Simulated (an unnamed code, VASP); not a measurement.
Two plane-wave programs on TiN

```
Ti N
1.0
     2.99813    0.00000    0.00000
     0.00000    2.99813    0.00000
     0.00000    0.00000   26.72000
Ti N
7 7
Direct
  0.00000 0.00000 0.26198
  0.50000 0.50000 0.34132
  0.00000 0.00000 0.42066
  0.50000 0.50000 0.50000
  0.00000 0.00000 0.57934
  0.50000 0.50000 0.65868
  0.00000 0.00000 0.73802
  0.50000 0.50000 0.26198
  0.00000 0.00000 0.34132
  0.50000 0.50000 0.42066
  0.00000 0.00000 0.50000
  0.50000 0.50000 0.57934
  0.00000 0.00000 0.65868
  0.50000 0.50000 0.73802
```

Alike in both runs: task single point; functional PBE; k mesh 14 × 14 × 1; occupations gaussian, width 0.1 eV; no spin polarisation.

```csv
,VASP,unnamed code
version,VASP 6.6.1,unnamed code
potentials or method,"VASP PAW PBE potentials, release 64 (Ti_sv, N)","scalar-relativistic, plane waves, PAW"
plane-wave cutoff (eV),520,420
valence electrons in the cell,119,119
```

```tsv
	VASP	unnamed code	unnamed code less VASP
gap on the k mesh at the Fermi level (eV)	none	none	-
rms of the force components (eV/Å)	0.537	0.539	+0.0012
```

A gap of «none» marks a metal or a gap that the smearing closes. With one functional, cell and mesh, what is left measures potentials, basis and numerics. The unnamed code's warnings: vacuum density over bound, xc potential rough in thin density.

Time and hardware:

- unnamed code: 19 s of wall time on 4 threads of an Intel Xeon 6975P-C (Granite Rapids), started by `dft run input.yaml --threads 4 --pin off --max-ram 14336MiB --backend cpu --events-out ev --progress --plain --runs-dir out`.

Each run was timed once on a shared host, so it is rough. A time includes anything else that the run computed. The unnamed code was a development build. These times show the scale of the cost.
